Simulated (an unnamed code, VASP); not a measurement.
## GaP in VASP and in the unnamed code

```
CELL_PARAMETERS angstrom
0.00000 2.80716 2.80716
2.80716 0.00000 2.80716
2.80716 2.80716 0.00000
ATOMIC_POSITIONS crystal
Ga 0.00000 0.00000 0.00000
P 0.25000 0.25000 0.25000
```

Change from the starting cell: hydrostatic strain +3.0%.

Alike in both runs: task single point; functional r2SCAN; k mesh 8 × 8 × 8; occupations fermi-dirac, width 0.02 eV; non-collinear spin, spin-orbit coupling.

|  | VASP | unnamed code |
| --- | --- | --- |
| version | VASP 6.6.1 | unnamed code |
| potentials or method | VASP PAW PBE potentials, release 64 (Ga_d, P) | plane waves, PAW |
| plane-wave cutoff (eV) | 520 | 500 |
| valence electrons in the cell | 18 | 18 |

|  | VASP | unnamed code | unnamed code less VASP |
| --- | --- | --- | --- |
| pressure (GPa) | -6.4 | -6.4 | +0.04 |

VASP's potentials were made for PBE, not for r2SCAN.

How long it took:

|  | VASP | unnamed code |
| --- | --- | --- |
| wall time | not given | 22 s |
| run on | 1 core | 2 threads |
| processor | Intel Xeon Platinum 8259CL (Skylake/Cascade Lake) | AMD EPYC 7R13 (Zen 3) |
| GPUs | none | 1 NVIDIA H100 GPU |
| launch command | `mpirun -np 1 vasp_ncl > vasp.out` | not recorded |

Each time is that of a single run on a host shared with other jobs, which can slow it. A time includes anything else that the run computed. The unnamed code was a development build. These times show the scale of the cost.
